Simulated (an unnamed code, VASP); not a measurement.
## Two plane-wave programs on SnSe3

```
Sn Se
1.0
     0.00000    3.57330    3.57330
     3.57330    0.00000    3.57330
     3.57330    3.57330    0.00000
Sn Se
1 3
Direct
  0.00000 0.00000 0.00000
  0.50000 0.50000 0.50000
  0.25000 0.25000 0.25000
  0.75000 0.75000 0.75000
```

Alike in both runs: task relaxation of cell and atoms; functional PBE; k mesh 12 × 12 × 12; occupations gaussian, width 0.1 eV; no spin polarisation.

|  | VASP | unnamed code |
| --- | --- | --- |
| version | VASP 6.6.1 | unnamed code |
| potentials or method | VASP PAW PBE potentials, release 64 (Sn_d, Se) | scalar-relativistic, plane waves, PAW |
| plane-wave cutoff (eV) | 500 | 420 |
| valence electrons in the cell | 32 | 62 |

|  | VASP | unnamed code | unnamed code less VASP |
| --- | --- | --- | --- |
| gap on the k mesh at the Fermi level, each at its own relaxed structure (eV) | none | none | - |
| relaxed volume (Å³/atom) | 22.39 | 22.39 | +0.002 |
| relaxed length of the cell vector where the two differ most in proportion (Å) | 5.022 | 5.022 | +0.0001 |

A gap of «none» marks a metal or a gap that the smearing closes. VASP's potentials hold 32 valence electrons a cell and the unnamed code's 62, so a difference there can come from the potentials and not from the codes.

How long it took:

|  | VASP | unnamed code |
| --- | --- | --- |
| wall time | not given | 16 s |
| run on | 1 core | 1 thread |
| processor | Intel Xeon 8259CL | AMD EPYC 9R45 (Zen 5) |
| launch command | `mpirun -np 1 vasp_std > vasp.out` | `dft run input.yaml --threads 1 --pin off --max-ram 2560MiB --backend cpu --events-out ev --progress --plain --runs-dir out` |

Each run was timed once on a shared host, so it is rough. The unnamed code's time covers its whole relaxation, of 4 steps. The unnamed code was a development build.
